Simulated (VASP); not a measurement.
Input of a VASP 6.6.1 run:

Contents of POSCAR:

```
CO2
1.0
   -1.9548127151      1.9548127151      2.9673315054
    1.9548127151     -1.9548127151      2.9673315054
    1.9548127151      1.9548127151     -2.9673315054
C O
2 4
Direct
    0.0000000000      0.0000000000      0.0000000000
    0.7500000000      0.2500000000      0.5000000000
    0.3750000000      0.2923507873      0.4173507873
    0.7076492127      0.1250000000      0.0826492127
    0.8750000000      0.9576492127      0.5826492127
    0.0423507873      0.6250000000      0.9173507873
```

Contents of INCAR.step1:

```
PREC = Accurate
ENCUT = 520
ISMEAR = 0
SIGMA = 0.01
LREAL = False
LASPH = True
NELM = 80
NBANDS = 25
GGA = PE
ALGO = Normal
EDIFF = 1E-4
LWAVE = True
LCHARG = False
```

INCAR.step2

```
PREC = Accurate
ENCUT = 520
EDIFF = 1E-6
ISMEAR = 0
SIGMA = 0.01
LREAL = False
LASPH = True
NELM = 80
ALGO = Normal
ISIF = 2
LWAVE = False
LCHARG = False
METAGGA = R2SCAN
LMIXTAU = True
NBANDS = 25
ISTART = 1
```

Contents of KPOINTS:

```
regular mesh
0
Gamma
  8 8 8
```

Potentials or basis: VASP PAW PBE potentials, release 64 (C, O).

The run is started by

```sh
$ cat potpaw_PBE.64/C/POTCAR potpaw_PBE.64/O/POTCAR > POTCAR
$ cp INCAR.step1 INCAR
$ mpirun -np 1 vasp_std > vasp.out
$ cp INCAR.step2 INCAR
$ mpirun -np 1 vasp_std > vasp.out
```

**Question.** Estimate the largest force.

**Answer.** 0.129 eV/Å.

**Question.** What does it give for the band gap on the k mesh?

**Answer.** 8.48 eV (least direct gap 8.88 eV).

**Question.** Estimate the pressure.

**Answer.** 2.2 GPa.

Stress tensor (GPa, compression positive):
```
2.38 0.00 0.00
0.00 2.38 0.00
0.00 0.00 1.98
```

Caveat: the PAW data sets were made with another functional, which shifts forces and pressure a little. r2SCAN opens gaps a little over a GGA but as a rule still falls short of measured ones.

The r2SCAN single point behind this (6 atoms in its input) took 2.8 min on one MPI rank of Intel Xeon 6975P-C (Granite Rapids). The host was shared with other jobs, which can slow a run.
